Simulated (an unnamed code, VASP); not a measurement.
## InP in VASP and in the unnamed code

INCAR

```
ALGO = Normal
EDIFF = 1E-6
ENCUT = 520
GGA = CA
ISIF = 2
ISMEAR = 0
LASPH = T
LCHARG = F
LREAL = F
LWAVE = F
NBANDS = 16
NELM = 80
PREC = Accurate
SIGMA = 0.01
```

KPOINTS

```
k-points
0
Gamma
  4 4 4
```

File POSCAR:

```
InP
1.0
    0.0081000000      3.0755200000      2.9481400000
    2.9108200000      0.0869400000      2.8693000000
    2.9355600000      3.0214200000      0.0622000000
In P
1 1
Direct
    0.9929800000      0.0345700000      0.9994200000
    0.2136319207      0.2711746792      0.2858387294
```

Input for the unnamed code:

```yaml
crystal:
  lattice:
    - [0.0081, 3.07552, 2.94814]
    - [2.91082, 0.08694, 2.8693]
    - [2.93556, 3.02142, 0.0622]
  atoms:
    - { symbol: In, position: [0.99298, 0.03457, 0.99942] }
    - { symbol: P, position: [0.2136319206859214, 0.2711746791839074, 0.28583872936691557] }
basis:
  ecutwfc: 540.0
  xc_grid: 2
kpoints:
  mp_grid:
    grid: [4, 4, 4]
hamiltonian:
  xc: lda
scf:
  convergence:
    dr2_threshold: 1.0e-09
  occupations:
    method: fixed
output:
  forces: true
  stress: true
```

Alike in both runs: task single point; functional LDA; k mesh 4 × 4 × 4; no spin polarisation.

```csv
,VASP,unnamed code
version,VASP 6.6.1,unnamed code
potentials or method,"VASP PAW LDA potentials, release 64 (In_d, P), cutoff 520 eV","plane waves, PAW"
occupations,"gaussian, width 0.01 eV",fixed
valence electrons in the cell,18,18
```

The unnamed code gave:

- pressure (GPa): -0.3
- traceless stress, the component that is largest in VASP (GPa): -4.75
- rms of the force components (eV/Å): 0.803

Q: What did VASP give for the same quantities?

A: Pressure (GPa): -0.3; traceless stress, the component that is largest in VASP (GPa): -4.75; rms of the force components (eV/Å): 0.799.

LDA's correlation is that of Perdew and Zunger in VASP and of Perdew and Wang (1992) in the unnamed code. Atom by atom the forces differ by 0.004 eV/Å (rms over components). The unnamed code's warnings: stress scf threshold loose.

The k mesh is coarse, so the values compare programs but aren't converged.
